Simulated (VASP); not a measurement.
Crystal: Mg3Te2O.

```xyz
6
Lattice="4.6650 0.0000 0.0000 -2.3325 4.0401 0.0000 0.0000 0.0000 6.5729" Properties=species:S:1:pos:R:3 pbc="T T T"
Mg    2.3325    0.0000    0.0000
Mg   -1.1663    2.0200    0.0000
Mg    1.1663    2.0200    0.0000
Te    0.0000    2.6934    3.2864
Te    2.3325    1.3467    3.2864
O     0.0000    0.0000    3.2864
```

The cell was generated, and may not be a known phase.

- Program: VASP 6.6.1
- Task: relaxation of cell and atoms
- Functional: PBE
- Potentials or basis: VASP PAW PBE potentials, release 64 (Mg, Te, O)
- Cutoff: 600 eV
- k mesh: 3 × 3 × 2
- Occupations: gaussian, width 0.15 eV
- Spin: no spin polarisation

At the start: pressure 21.3 GPa; volume 20.65 Å³/atom.

**Question.** How do energy, volume and symmetry change on relaxing?

**Answer.** Over 19 steps the energy falls by 890.5 meV/atom and the volume is 24.99 Å³/atom (+21.0 %); space group P6/mmm (No. 191, to 0.1 Å) before and after.

Step by step:
```csv
step,energy change (eV),largest force (eV/Å),pressure (GPa),volume (Å³)
1,0.0000,0.0000,21.30,123.88
2,-3.1777,0.0000,-3.34,177.61
3,-3.2601,0.0000,-0.96,164.36
4,-3.2650,0.0000,-1.54,167.02
5,-3.2647,0.0000,-1.35,166.10
6,-3.4059,0.0000,-0.99,161.20
7,-4.0525,0.0000,0.65,146.27
8,-3.4316,0.0000,19.69,115.34
9,-4.6599,0.0000,3.30,136.84
10,-4.7118,0.0000,9.79,126.18
11,-4.8232,0.0000,6.03,131.62
12,-4.8285,0.0000,6.93,130.15
13,-4.8562,0.0000,7.30,129.74
14,-4.8682,0.0000,7.92,129.12
15,-4.9166,0.0000,7.41,130.07
16,-5.0441,0.0000,5.97,132.97
17,-5.2262,0.0000,3.45,138.89
18,-5.3412,0.0000,-0.41,151.22
19,-5.3429,0.0000,-0.08,149.96
```

Final structure:
```yaml
crystal:
  lattice:
    - [5.89318, 0.00000, 0.00000]
    - [-2.94659, 5.10364, 0.00000]
    - [0.00000, 0.00000, 4.98579]
  atoms:
    - { symbol: Mg, position: [0.50000, 0.00000, 0.00000] }
    - { symbol: Mg, position: [0.00000, 0.50000, 0.00000] }
    - { symbol: Mg, position: [0.50000, 0.50000, 0.00000] }
    - { symbol: Te, position: [0.33333, 0.66667, 0.50000] }
    - { symbol: Te, position: [0.66667, 0.33333, 0.50000] }
    - { symbol: O, position: [0.00000, 0.00000, 0.50000] }
```

Caveat: the k points lie up to 0.63 Å⁻¹ apart in the final cell, too coarse for converged energies and pressures of a metal; the volume moved by over 15 % at a fixed basis, so the end points are rough.

Cost: the PBE cell relaxation behind this (6 atoms in its input) took 7.1 min of wall time on one MPI rank of Intel Xeon 8481C. The command was `mpirun -np 1 vasp_std > vasp.out`. The host was shared, so the time is rough.
